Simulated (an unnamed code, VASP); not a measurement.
One calculation of Ir2O, two programs

```
CELL_PARAMETERS angstrom
4.24157 0.00000 0.00000
-2.12078 3.67331 0.00000
0.00000 0.00000 2.64178
ATOMIC_POSITIONS crystal
Ir 0.33333 0.66667 0.00000
Ir 0.66667 0.33333 0.00000
O 0.00000 0.00000 0.00000
```

Alike in both runs: functional PBE; k mesh 12 × 12 × 18; occupations gaussian, width 0.1 eV; no spin polarisation.

The unnamed code relaxed the structure, and its values are those at the end. VASP's run is a single point on that final structure, the one shown.

|  | VASP | unnamed code |
| --- | --- | --- |
| version | VASP 6.6.1 | unnamed code |
| potentials or method | VASP PAW PBE potentials, release 64 (Ir_sv_GW, O) | scalar-relativistic, plane waves, PAW |
| plane-wave cutoff (eV) | 700 | 420 |
| valence electrons in the cell | 40 | 40 |

|  | VASP | unnamed code | unnamed code less VASP |
| --- | --- | --- | --- |
| gap on the k mesh at the Fermi level (eV) | none | none | - |
| pressure (GPa) | -0.4 | 0.0 | +0.43 |

A gap of «none» marks a metal or a gap that the smearing closes. With one functional, cell and mesh, what is left measures potentials, basis and numerics.

Neither program's run includes spin-orbit coupling.

Cost of the runs:

|  | unnamed code | VASP |
| --- | --- | --- |
| wall time | 35 s | not given |
| run on | 1 thread | 1 core |
| processor | Intel Xeon 6975P-C (Granite Rapids) | Intel Xeon Platinum 8559C (Emerald Rapids) |
| launch command | `dft run input.yaml --threads 1 --pin off --max-ram 2560MiB --backend cpu --events-out ev --progress --plain --runs-dir out` | `mpirun -np 1 vasp_std > vasp.out` |

Each run was timed once on a host shared with other jobs, which can slow it. The unnamed code's time covers its whole relaxation, of 7 steps. The unnamed code was a development build.
